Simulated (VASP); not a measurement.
## PtS2: single point with r2SCAN+rVV10

System: PtS2, a sheet with vacuum.

```
S Pt
1.0
     3.52356    0.00000    0.00000
    -1.76178    3.05149    0.00000
     0.00000    0.00000   28.72000
S Pt
2 1
Direct
  0.33333 0.66667 0.24317
  0.66667 0.33333 0.32995
  0.00000 0.00000 0.28656
```

```
Program             : VASP 6.6.1
Task                : single point
Functional          : r2SCAN
Dispersion          : rVV10
Potentials or basis : VASP PAW PBE potentials, release 64 (S, Pt)
Cutoff              : 440 eV
k mesh              : 12 × 12 × 1
Occupations         : gaussian, width 0.03 eV
Spin                : no spin polarisation
```

```yaml
Largest_force: 0.013 eV/Å
Band_gap_on_the_k_mesh: 2.06 eV (least direct gap 2.23 eV)
Ionisation_potential_of_the_upper_face: 6.66 eV
```

Forces on the atoms (eV/Å):
```
S    0.000  0.000 -0.013
S    0.000  0.000  0.013
Pt   0.000  0.000  0.000
```

Levels at points of the mesh, in eV from the valence-band top:
| k point | band 7 | band 8 | band 9 | band 10 | band 11 | band 12 | band 13 | band 14 | band 15 | band 16 |
| --- | --- | --- | --- | --- | --- | --- | --- | --- | --- | --- |
| (0.00, 0.00, 0.00) | -3.03 | -0.86 | -0.71 | -0.19 | -0.19 | 3.52 | 3.52 | 6.17 | 6.41 | 6.81 |
| (0.50, 0.00, 0.00) | -2.29 | -2.21 | -1.98 | -1.74 | -1.48 | 3.18 | 3.29 | 5.98 | 7.34 | 9.06 |

Run time: 11 min on 1 thread of Intel(R) Xeon(R) Processor (Emerald Rapids), on a shared host, peak memory 0.81 GiB.

Caveat: the PAW data sets were made with another functional, which shifts forces and pressure a little; spin-orbit coupling is left out, which moves the levels of the heavy elements.
